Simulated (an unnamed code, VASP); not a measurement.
TlBr3: VASP beside the unnamed code

```xyz
8
Lattice="6.1586 0.0000 0.0000 0.0000 6.1586 0.0000 0.0000 0.0000 6.1586" Properties=species:S:1:pos:R:3 pbc="T T T"
Tl    0.0000    0.0000    0.0000
Tl    3.0793    3.0793    3.0793
Br    0.0000    3.0793    1.5396
Br    0.0000    3.0793    4.6189
Br    1.5396    0.0000    3.0793
Br    4.6189    0.0000    3.0793
Br    3.0793    4.6189    0.0000
Br    3.0793    1.5396    0.0000
```

Alike in both runs: functional PBE; k mesh 6 × 6 × 6; occupations gaussian, width 0.1 eV; no spin polarisation.

The unnamed code relaxed the structure, and its values are those at the end. VASP's run is a single point on that final structure, the one shown.

|  | VASP | unnamed code |
| --- | --- | --- |
| version | VASP 6.6.1 | unnamed code |
| potentials or method | VASP PAW PBE potentials, release 64 (Tl_d, Br), cutoff 500 eV | scalar-relativistic, plane waves, PAW |
| valence electrons in the cell | 68 | 68 |

```tsv
	VASP	unnamed code	unnamed code less VASP
gap on the k mesh at the Fermi level (eV)	none	none	-
pressure (GPa)	0.0	0.0	+0.01
```

A gap of «none» marks a metal or a gap that the smearing closes.

Spin-orbit coupling is off throughout.

How long it took:

- unnamed code: 7.4 s of wall time on 1 thread of an AMD EPYC 9R45 (Zen 5), started by `dft run input.yaml --threads 1 --pin off --max-ram 2560MiB --backend cpu --events-out ev --progress --plain --runs-dir out`.

Each time is that of a single run on a host shared with other jobs, which can slow it. The unnamed code's time covers its whole relaxation, of 2 steps. The unnamed code was a development build. These times show the scale of the cost.
